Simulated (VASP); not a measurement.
**CsNiSn: single point with PBE**

Crystal: CsNiSn.

```
Cs Ni Sn
1.0
     3.62910    0.00000    0.00000
     0.00000    3.62910    0.00000
     0.00000    0.00000    7.28538
Cs Ni Sn
1 1 1
Direct
  0.00000 0.00000 0.00000
  0.50000 0.50000 0.50000
  0.00000 0.00000 0.50000
```

The cell was generated, and may not be a known phase.

```
Program             : VASP 6.6.1
Task                : single point
Functional          : PBE
Potentials or basis : VASP PAW PBE potentials, release 64 (Cs_sv, Ni, Sn_d)
Cutoff              : 520 eV
k mesh              : 12 × 12 × 6
Occupations         : gaussian, width 0.1 eV
Spin                : no spin polarisation
```

```yaml
Pressure: 0.1 GPa
Band_gap_on_the_k_mesh: zero (an odd number of electrons rules out a gap without spin polarisation)
```

Levels at points of the mesh, in eV from the Fermi level:
```
           k point  band 12  band 13  band 14  band 15  band 16  band 17  band 18  band 19  band 20  band 21
(0.00, 0.00, 0.00)    -1.79    -1.59    -1.53    -1.20    -1.20     0.03     1.25     1.99     1.99     3.06
(0.50, 0.00, 0.00)    -2.42    -2.07    -1.28    -1.20    -1.17    -0.10     1.34     1.74     4.08     4.20
(0.50, 0.50, 0.00)    -2.51    -1.52    -1.52    -1.28    -1.27    -0.63    -0.24     1.12     1.65     2.09
(0.00, 0.00, 0.50)    -2.03    -1.59    -1.25    -1.20    -1.20     0.16     1.25     1.88     1.88     4.05
(0.50, 0.00, 0.50)    -2.43    -2.39    -1.33    -1.28    -1.20     0.40     1.53     1.82     1.84     4.55
(0.50, 0.50, 0.50)    -2.62    -1.47    -1.47    -1.27    -1.10    -0.61    -0.12     0.43     0.47     2.76
```

Run time: 120 s on 1 thread of AMD EPYC 9R45 96-Core Processor (Zen 5), on a shared host, peak memory 0.37 GiB.

Caveat: spin-orbit coupling is left out, which moves the levels of the heavy elements. Spin polarisation is off, so any magnetic state and its effect on volume and gap are missing.
